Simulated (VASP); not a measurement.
# Zn2CdTe3 (an interface model) in VASP: further runs

Zn2CdTe3 (an interface model) is run at these levels: PBEsol; tasks: single point.

Everything below comes from runs of VASP 6.6.1. Logs are shortened: lines on timing, memory, paths and dates and some standing lists are left out, and cuts for length are marked.

## 1. The cell of the first run

The cell holds layers of an interface, 18 atoms: a = 4.589 Å, b = 4.589 Å, c = 31.153 Å, α = 90.00°, β = 90.00°, γ = 120.00°.

## 2. Single point, PBEsol

Input file INCAR:

```
SYSTEM = Zn2CdTe3
ALGO = Normal
EDIFF = 1E-6
ENCUT = 400
GGA = PS
GGA_COMPAT = .False.
ISIF = 2
ISMEAR = -1
LASPH = .True.
LCHARG = .False.
LREAL = .False.
LWAVE = .False.
NBANDS = 96
NELM = 120
PREC = Accurate
SIGMA = 0.05
```

Input file KPOINTS:

```
k-points
0
Gamma
  6 6 1
  0 0 0
```

Input file POSCAR:

```
Zn2CdTe3
1.0
    3.2446380000     -3.2446380000      0.0000000000
    0.0000000000      3.2446380000     -3.2446380000
   17.9861170000     17.9861170000     17.9861170000
Cd Zn Te
3 6 9
Direct
    0.0000000000      0.0000000000      0.0000000000
    0.3333330000      0.6666670000      0.1202650000
    0.6666670000      0.3333330000      0.2405290000
    0.0000000000      0.0000000000      0.3607940000
    0.0000000000      0.0000000000      0.6803970000
    0.3333330000      0.6666670000      0.4673280000
    0.3333330000      0.6666670000      0.7869310000
    0.6666670000      0.3333330000      0.5738620000
    0.6666670000      0.3333330000      0.8934660000
    0.0000000000      0.0000000000      0.0901980000
    0.0000000000      0.0000000000      0.4406940000
    0.0000000000      0.0000000000      0.7602980000
    0.3333330000      0.6666670000      0.2104630000
    0.3333330000      0.6666670000      0.5472290000
    0.3333330000      0.6666670000      0.8668320000
    0.6666670000      0.3333330000      0.3307280000
    0.6666670000      0.3333330000      0.6537630000
    0.6666670000      0.3333330000      0.9733660000
```

Potentials or basis: VASP PAW PBE potentials, release 64 (Cd, Zn, Te).

Launch:

```
cat potpaw_PBE.64/Cd/POTCAR potpaw_PBE.64/Zn/POTCAR potpaw_PBE.64/Te/POTCAR > POTCAR
mpirun -np 1 vasp_std > vasp.out
```

OUTCAR:

```text
SYSTEM = Zn2CdTe3
   EDIFF = 1E-6
   ENCUT = 400
   GGA = PS
   ISIF = 2
   ISMEAR = -1
   LASPH = .True.
   LREAL = .False.
   NELM = 120
   PREC = Accurate

 ion  position               nearest neighbor table
   1  0.000  0.000  0.000-  18 2.78  18 2.78  18 2.78  10 2.81
   2  0.333  0.667  0.120-  13 2.81  10 2.81  10 2.81  10 2.81
   3  0.667  0.333  0.241-  13 2.81  13 2.81  13 2.81  16 2.81
   4  0.000  0.000  0.361-  11 2.49  16 2.81  16 2.81  16 2.81
   5  0.000  0.000  0.680-  12 2.49  17 2.78  17 2.78  17 2.78
   6  0.333  0.667  0.467-  14 2.49  11 2.78  11 2.78  11 2.78
[... 10 lines left out ...]
  17  0.667  0.333  0.654-   8 2.49   5 2.78   5 2.78   5 2.78
  18  0.667  0.333  0.973-   9 2.49   1 2.78   1 2.78   1 2.78

  LATTYP: Found a hexagonal cell.
 ALAT       =     4.5886110646
 C/A-ratio  =     6.7891717202

  Lattice vectors:

 A1 = (   3.2446380000,  -3.2446380000,   0.0000000000)
 A2 = (   0.0000000000,   3.2446380000,  -3.2446380000)
 A3 = (  17.9861170000,  17.9861170000,  17.9861170000)

Analysis of symmetry for initial positions (statically):
=====================================================================
 Subroutine PRICEL returns:
 Original cell was already a primitive cell.

 Routine SETGRP: Setting up the symmetry group for a
 hexagonal supercell.

 Subroutine GETGRP returns: Found  6 space group operations
 (whereof  6 operations were pure point group operations)
 out of a pool of 24 trial point group operations.

The static configuration has the point symmetry C_3v.

Analysis of symmetry for dynamics (positions and initial velocities):
=====================================================================
 Subroutine PRICEL returns:
 Original cell was already a primitive cell.

 Routine SETGRP: Setting up the symmetry group for a
 hexagonal supercell.

 Subroutine GETGRP returns: Found  6 space group operations
 (whereof  6 operations were pure point group operations)
 out of a pool of 24 trial point group operations.

The dynamic configuration has the point symmetry C_3v.

 Subroutine INISYM returns: Found  6 space group operations
 (whereof  6 operations are pure point group operations),
 and found     1 'primitive' translations

----------------------------------------------------------------------------------------

                                     Primitive cell

  volume of cell :     568.0560

  direct lattice vectors                    reciprocal lattice vectors
     3.244638000 -3.244638000  0.000000000     0.205467194 -0.102733597 -0.102733597
     0.000000000  3.244638000 -3.244638000     0.102733597  0.102733597 -0.205467194
    17.986117000 17.986117000 17.986117000     0.018532812  0.018532812  0.018532812

  length of vectors
     4.588611065  4.588611065 31.152868475     0.251644893  0.251644893  0.032099773

  position of ions in fractional coordinates (direct lattice)
     0.000000000  0.000000000  0.000000000
     0.333333000  0.666667000  0.120265000
     0.666667000  0.333333000  0.240529000
     0.000000000  0.000000000  0.360794000
     0.000000000  0.000000000  0.680397000
     0.333333000  0.666667000  0.467328000
[... 10 lines left out ...]
     0.666667000  0.333333000  0.653763000
     0.666667000  0.333333000  0.973366000

  ion indices of the primitive-cell ions
   primitive index   ion index
                 1           1
                 2           2
                 3           3
                 4           4
                 5           5
                 6           6
[... 10 lines left out ...]
                17          17
                18          18

----------------------------------------------------------------------------------------

 KPOINTS: k-points

Automatic generation of k-mesh.
 Grid dimensions read from file:
 generate k-points for:    6    6    1

 Generating k-lattice:

  Cartesian coordinates                     Fractional coordinates (reciprocal lattice)
     0.034244532 -0.017122266 -0.017122266     0.166666667  0.000000000  0.000000000
     0.017122266  0.017122266 -0.034244532     0.000000000  0.166666667  0.000000000
     0.018532812  0.018532812  0.018532812     0.000000000  0.000000000  1.000000000

  Length of vectors
     0.041940815  0.041940815  0.032099773

  Shift w.r.t. Gamma in fractional coordinates (k-lattice)
     0.000000000  0.000000000  0.000000000

 Subroutine IBZKPT returns following result:
 ===========================================

 Found      7 irreducible k-points:

 Following reciprocal coordinates:
            Coordinates               Weight
  0.000000  0.000000  0.000000      1.000000
  0.166667  0.000000  0.000000      6.000000
  0.333333  0.000000  0.000000      6.000000
  0.500000  0.000000  0.000000      3.000000
  0.166667  0.166667  0.000000      6.000000
  0.333333  0.166667  0.000000     12.000000
  0.333333  0.333333  0.000000      2.000000
   k-points           NKPTS =      7   k-points in BZ     NKDIM =      7   number of bands    NBANDS=     96
   number of dos      NEDOS =    301   number of ions     NIONS =     18
   total plane-waves  NPLWV = 189000
   dimension x,y,z NGX =    30 NGY =   30 NGZ =  210
   dimension x,y,z NGXF=    60 NGYF=   60 NGZF=  420
   ions per type =               3   6   9
   NGX,Y,Z   is equivalent  to a cutoff of  10.87, 10.87, 11.21 a.u.
   NGXF,Y,Z  is equivalent  to a cutoff of  21.74, 21.74, 22.41 a.u.
 SYSTEM =  Zn2CdTe3
   PREC   = accura    normal or accurate (medium, high low for compatibility)
   ISTART =      0    job   : 0-new  1-cont  2-samecut
   ICHARG =      2    charge: 1-file 2-atom 10-const
   ISPIN  =      1    spin polarized calculation?
   LNONCOLLINEAR =      F non collinear calculations
   LSORBIT =      F    spin-orbit coupling
   LASPH  =      T    aspherical Exc in radial PAW
   ENCUT  =  400.0 eV  29.40 Ry    5.42 a.u.   7.48  7.48 50.80*2*pi/ulx,y,z
   NELM   =    120;   NELMIN=  2; NELMDL= -5     # of ELM steps
   EDIFF  = 0.1E-05   stopping-criterion for ELM
   LREAL  =      F    real-space projection
[... 7 lines left out ...]
   TEBEG  =    0.0;   TEEND  =   0.0 temperature during run
   PSTRESS=    0.0 pullay stress
   NELECT =     162.0000    total number of electrons
   NUPDOWN=      -1.0000    fix difference up-down
   EMIN   =  10.00;   EMAX   =-10.00  energy-range for DOS
   EFERMI =   0.00;   METHOD = LEGACY
   ISMEAR =    -1;   SIGMA  =   0.05  broadening in eV -4-tet -1-fermi 0-gaus
   EFERMI_NEDOS =   21; number of points for ismear=-14 and -15
   IALGO  =     38    algorithm
   IMIX   =      4    mixing-type and parameters
     AMIX     =   0.40;   BMIX     =  1.00
     AMIX_MAG =   1.60;   BMIX_MAG =  1.00
  volume/ion in A,a.u.               =      31.56       212.97
  Fermi-wavevector in a.u.,A,eV,Ry     =   1.077580  2.036331 15.798789  1.161178
  Thomas-Fermi vector in A             =   2.213495
   LORBIT       =      0    0 simple, 1 ext, 2 COOP (PROOUT), +10 PAW based schemes
   GGA     = PS    functional components
   LHFCALC =     F    Hartree Fock is set to
   AEXX    =    0.0000 exact exchange contribution
   IVDW    =     0    specifies the selected vdW correction
   LEPSILON=     F    determine dielectric tensor
   LRPA    =     F    only Hartree local field effects (RPA)
 non-spin polarized calculation
  energy-cutoff  :      400.00
  volume of cell :      568.06
 maximum number of plane-waves:     10365
 NGX is ok and might be reduce to    30
   NGX = 15   NGY = 15   NGZ =101

 number of electron     162.0000157 magnetization

 Free energy of the ion-electron system (eV)
  ---------------------------------------------------
  ext. energy  EPLUGINS =         0.00000000
  ---------------------------------------------------
  free energy    TOTEN  =       -50.64488896 eV

  energy without entropy =      -50.64459601  energy(sigma->0) =      -50.64474248

 E-fermi :   2.8463     XC(G=0):  -8.8194

 val. band max:        2.5638273724   @ k =   0.0000   0.0000   0.0000
 cond. band min:       3.0886324683   @ k =   0.0000   0.0000   0.0000
 fundamental gap:      0.5248050958
 Fermi energy:         2.8463227765

 k-point     1 :       0.0000    0.0000    0.0000
  band No.  band energies     occupation
      1      -9.4550      2.00000
      2      -9.1448      2.00000
      3      -8.9184      2.00000
      4      -8.7114      2.00000
      5      -8.6750      2.00000
      6      -8.4711      2.00000
[... 85 lines left out ...]
     92       6.2855      0.00000
     93       6.6578      0.00000

 k-point     2 :       0.1667    0.0000    0.0000
  band No.  band energies     occupation
      1      -9.3553      2.00000
      2      -9.0364      2.00000
      3      -8.8157      2.00000
      4      -8.6277      2.00000
      5      -8.5999      2.00000
      6      -8.3988      2.00000
[... 85 lines left out ...]
     92       6.1064      0.00000
     93       6.4333      0.00000

 k-point     3 :       0.3333    0.0000    0.0000
  band No.  band energies     occupation
      1      -9.1453      2.00000
      2      -8.7843      2.00000
      3      -8.5856      2.00000
      4      -8.4796      2.00000
      5      -8.4189      2.00000
      6      -8.2506      2.00000
[... 85 lines left out ...]
     92       5.7739      0.00000
     93       6.3426      0.00000

 k-point     4 :       0.5000    0.0000    0.0000
  band No.  band energies     occupation
      1      -9.0372      2.00000
      2      -8.6238      2.00000
      3      -8.4585      2.00000
      4      -8.4107      2.00000
      5      -8.3178      2.00000
      6      -8.1751      2.00000
[... 85 lines left out ...]
     92       5.7443      0.00000
     93       5.8000      0.00000

 k-point     5 :       0.1667    0.1667    0.0000
  band No.  band energies     occupation
      1      -9.1994      2.00000
      2      -8.8542      2.00000
      3      -8.6472      2.00000
      4      -8.5148      2.00000
      5      -8.4680      2.00000
      6      -8.2879      2.00000
[... 85 lines left out ...]
     92       6.1016      0.00000
     93       6.2914      0.00000

 k-point     6 :       0.3333    0.1667    0.0000
  band No.  band energies     occupation
      1      -9.0397      2.00000
      2      -8.6290      2.00000
      3      -8.4602      2.00000
      4      -8.4118      2.00000
      5      -8.3188      2.00000
      6      -8.1748      2.00000
[... 85 lines left out ...]
     92       6.2192      0.00000
     93       6.3802      0.00000

 k-point     7 :       0.3333    0.3333    0.0000
  band No.  band energies     occupation
      1      -8.9888      2.00000
      2      -8.5379      2.00000
      3      -8.4016      2.00000
      4      -8.3790      2.00000
      5      -8.2674      2.00000
      6      -8.1335      2.00000
[... 85 lines left out ...]
     92       6.9857      0.00000
     93       7.0192      0.00000
 [bands above 93 left out]

------------------------ aborting loop because EDIFF is reached ----------------------------------------

  FORCE on cell =-STRESS in cart. coord.  units (eV):
  Direction    XX          YY          ZZ          XY          YZ          ZX
  --------------------------------------------------------------------------------------
  -------------------------------------------------------------------------------------
  Total       -5.1975294     -5.1975294     -5.1975294      7.6749521      7.6749521      7.6749521
  in kB      -14.6594059    -14.6594059    -14.6594059     21.6468688     21.6468688     21.6468688
  external PRESSURE =     -14.6594059 kB  Pullay stress =       0.0000000 kB

 VOLUME and BASIS-vectors are now :
 -----------------------------------------------------------------------------
  energy-cutoff  :      400.00
  volume of cell :      568.06
      direct lattice vectors                 reciprocal lattice vectors
     3.244638000 -3.244638000  0.000000000     0.205467194 -0.102733597 -0.102733597
     0.000000000  3.244638000 -3.244638000     0.102733597  0.102733597 -0.205467194
    17.986117000 17.986117000 17.986117000     0.018532812  0.018532812  0.018532812

 POSITION                                       TOTAL-FORCE (eV/Angst)
 -----------------------------------------------------------------------------------
      0.00000      0.00000      0.00000         0.224907      0.224907      0.224907
      3.24465      3.24465      0.00001         0.097772      0.097772      0.097772
      6.48928      3.24463      3.24464         0.095229      0.095229      0.095229
      6.48928      6.48928      6.48928        -0.667461     -0.667461     -0.667461
     12.23770     12.23770     12.23770        -0.519837     -0.519837     -0.519837
      9.48696      9.48696      6.24232        -0.527352     -0.527352     -0.527352
[... 10 lines left out ...]
     13.92175     10.67711     10.67711         0.519462      0.519462      0.519462
     19.67017     16.42553     16.42553         0.259257      0.259257      0.259257
 -----------------------------------------------------------------------------------
    total drift:                               -0.001216     -0.001210     -0.001222

  FREE ENERGIE OF THE ION-ELECTRON SYSTEM (eV)
  ---------------------------------------------------
  free  energy   TOTEN  =       -50.6448889554 eV

  energy  without entropy=      -50.6445960059  energy(sigma->0) =      -50.64474248
```

Wall time 9.1 min (1 thread of Oxide Virtual Turin-like, shared host); peak memory 0.5 GiB.

What came out:

```yaml
Free_energy: -50.6449 eV
Pressure: -1.5 GPa
Largest_force: 1.156 eV/Å
Band_gap_on_the_k_mesh: 0.52 eV
```

Forces in eV/Å, atoms in the order of the input:
```
Cd   0.225  0.225  0.225
Cd   0.098  0.098  0.098
Cd   0.095  0.095  0.095
Zn  -0.667 -0.667 -0.667
Zn  -0.520 -0.520 -0.520
Zn  -0.527 -0.527 -0.527
Zn  -0.521 -0.521 -0.521
Zn  -0.519 -0.519 -0.519
Zn  -0.524 -0.524 -0.524
Te  -0.059 -0.059 -0.059
Te   0.476  0.476  0.476
Te   0.519  0.519  0.519
Te  -0.092 -0.092 -0.092
Te   0.520  0.520  0.520
Te   0.518  0.518  0.518
Te   0.201  0.201  0.201
Te   0.519  0.519  0.519
Te   0.259  0.259  0.259
```

Stress tensor (GPa, compression positive):
```
-1.47  2.16  2.16
 2.16 -1.47  2.16
 2.16  2.16 -1.47
```

Levels at points of the mesh, in eV from the valence-band top:
| k point | band 79 | band 80 | band 81 | band 82 | band 83 | band 84 |
| --- | --- | --- | --- | --- | --- | --- |
| (0.00, 0.00, 0.00) | -0.13 | 0.00 | 0.00 | 0.52 | 0.69 | 0.97 |
| (0.50, 0.00, 0.00) | -1.02 | -0.86 | -0.66 | 1.58 | 1.64 | 1.91 |

Caveat: semilocal functionals underestimate gaps, and a narrow one can read as zero; the PAW data sets were made with another functional, which shifts forces and pressure a little; spin-orbit coupling is left out, which moves the levels of the heavy elements.

## 3. Single point, PBEsol

This run uses another cell than the first one, of 31.84 Å³/atom.

Input file INCAR:

```
SYSTEM = Zn2CdTe3
PREC = Accurate
ENCUT = 400
EDIFF = 1E-6
ISMEAR = -1
SIGMA = 0.05
LREAL = .False.
LASPH = .True.
NELM = 120
ALGO = Normal
ISIF = 2
LWAVE = .False.
LCHARG = .True.
GGA = PS
LELF = .True.
LVHAR = .True.
NBANDS = 96
GGA_COMPAT = .False.
```

Input file KPOINTS:

```
Automatic mesh
0
Gamma
  6 6 1
  0 0 0
```

Input file POSCAR:

```
Zn2CdTe3
1.0
    3.2446380000     -3.2446380000      0.0000000000
    0.0000000000      3.2446380000     -3.2446380000
   18.1443358263     18.1443358263     18.1443358263
Cd Zn Te
3 6 9
Direct
    0.0000000000      0.0000000000      0.0048120000
    0.3333330000      0.6666670000      0.1239980000
    0.6666670000      0.3333330000      0.2433230000
    0.0000000000      0.0000000000      0.3557990000
    0.0000000000      0.0000000000      0.6771750000
    0.3333330000      0.6666670000      0.4629490000
    0.3333330000      0.6666670000      0.7842930000
    0.6666670000      0.3333330000      0.5700670000
    0.6666670000      0.3333330000      0.8912430000
    0.0000000000      0.0000000000      0.0938950000
    0.0000000000      0.0000000000      0.4395870000
    0.0000000000      0.0000000000      0.7609220000
    0.3333330000      0.6666670000      0.2130780000
    0.3333330000      0.6666670000      0.5467070000
    0.3333330000      0.6666670000      0.8680400000
    0.6666670000      0.3333330000      0.3326200000
    0.6666670000      0.3333330000      0.6538240000
    0.6666670000      0.3333330000      0.9748110000
```

Potentials or basis: VASP PAW PBE potentials, release 64 (Cd, Zn, Te).

Launch:

```
cat potpaw_PBE.64/Cd/POTCAR potpaw_PBE.64/Zn/POTCAR potpaw_PBE.64/Te/POTCAR > POTCAR
mpirun -np 1 vasp_std > vasp.out
```

It took 6.7 min on 1 thread of Oxide Virtual Turin-like, shared host; peak memory 0.51 GiB.

Results (log left out):

```
Free energy            : -51.0437 eV
Pressure               : -2.5 GPa
Largest force          : 0.011 eV/Å
Band gap on the k mesh : 0.63 eV
```

Forces in eV/Å, atoms in the order of the input:
```
Cd   0.000  0.000  0.000
Cd  -0.001 -0.001 -0.001
Cd  -0.002 -0.002 -0.002
Zn  -0.003 -0.003 -0.003
Zn  -0.003 -0.003 -0.003
Zn  -0.004 -0.004 -0.004
Zn  -0.003 -0.003 -0.003
Zn  -0.003 -0.003 -0.003
Zn  -0.004 -0.004 -0.004
Te   0.000  0.000  0.000
Te   0.003  0.003  0.003
Te   0.003  0.003  0.003
Te   0.001  0.001  0.001
Te   0.004  0.004  0.004
Te   0.004  0.004  0.004
Te   0.007  0.007  0.007
Te   0.003  0.003  0.003
Te  -0.002 -0.002 -0.002
```

Stress tensor (GPa, compression positive):
```
-2.47  1.19  1.19
 1.19 -2.47  1.19
 1.19  1.19 -2.47
```

Levels at points of the mesh, in eV from the valence-band top:
| k point | band 77 | band 78 | band 79 | band 80 | band 81 | band 82 | band 83 | band 84 | band 85 | band 86 |
| --- | --- | --- | --- | --- | --- | --- | --- | --- | --- | --- |
| (0.00, 0.00, 0.00) | -0.31 | -0.31 | -0.10 | -0.10 | 0.00 | 0.63 | 0.81 | 0.97 | 1.13 | 1.33 |
| (0.50, 0.00, 0.00) | -1.24 | -0.94 | -0.94 | -0.87 | -0.82 | 1.80 | 1.84 | 1.93 | 1.98 | 2.22 |

Caveat: semilocal functionals underestimate gaps, and a narrow one can read as zero; the PAW data sets were made with another functional, which shifts forces and pressure a little; spin-orbit coupling is left out, which moves the levels of the heavy elements.
